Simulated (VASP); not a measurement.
## Al4Ni: single point with PBE

The system is Al4Ni.

```
Al Ni
1.0
     4.07101    0.00000    0.00000
     0.00000    4.07101    0.00000
     0.00000    0.00000    9.51189
Al Ni
8 2
Direct
  0.00000 0.00000 0.00000
  0.50000 0.50000 0.00000
  0.00000 0.50000 0.50149
  0.50000 0.00000 0.49851
  0.00000 0.00000 0.29053
  0.50000 0.50000 0.29053
  0.50000 0.50000 0.70947
  0.00000 0.00000 0.70947
  0.00000 0.50000 0.15036
  0.50000 0.00000 0.84964
```

The cell was generated, and may not be a known phase.

* Program: VASP 6.6.1
* Task: single point
* Functional: PBE
* Potentials or basis: VASP PAW PBE potentials, release 64 (Al, Ni)
* Cutoff: 520 eV
* k mesh: 8 × 8 × 4
* Occupations: gaussian, width 0.1 eV
* Spin: no spin polarisation

| Item | Value |
| --- | --- |
| Pressure | 0.1 GPa |
| Largest force | 0.022 eV/Å |
| Band gap on the k mesh | zero (bands 22 and 23 overlap by 1.67 eV) |

Forces on the atoms (eV/Å):
```
Al   0.000  0.000  0.000
Al   0.000  0.000  0.000
Al   0.000  0.000  0.001
Al   0.000  0.000 -0.001
Al   0.000  0.000  0.011
Al   0.000  0.000  0.011
Al   0.000  0.000 -0.011
Al   0.000  0.000 -0.011
Ni   0.000  0.000 -0.022
Ni   0.000  0.000  0.022
```

Levels at points of the mesh, in eV from the Fermi level:
```csv
k point,band 19,band 20,band 21,band 22,band 23,band 24,band 25,band 26
"(0.00, 0.00, 0.00)",-0.52,-0.33,-0.33,-0.25,-0.25,0.94,1.57,1.71
"(0.50, 0.00, 0.00)",-0.76,-0.76,-0.30,-0.30,0.97,0.97,1.28,1.28
"(0.50, 0.50, 0.00)",-2.06,-2.06,-1.64,-1.64,-0.36,-0.36,0.38,0.38
"(0.00, 0.00, 0.50)",-1.18,-0.92,-0.11,0.03,1.21,1.32,1.57,1.57
"(0.50, 0.00, 0.50)",-0.35,-0.35,0.56,0.56,0.89,0.89,1.54,1.54
"(0.50, 0.50, 0.50)",-2.12,-2.12,-1.95,-1.95,-0.82,-0.82,-0.17,-0.17
```

Wall time 2.7 min on 1 thread of AMD EPYC 9R45 (Zen 5), with other jobs on the host, peak memory 0.32 GiB.

Spin polarisation is off, so any magnetic state and its effect on volume and gap are missing.
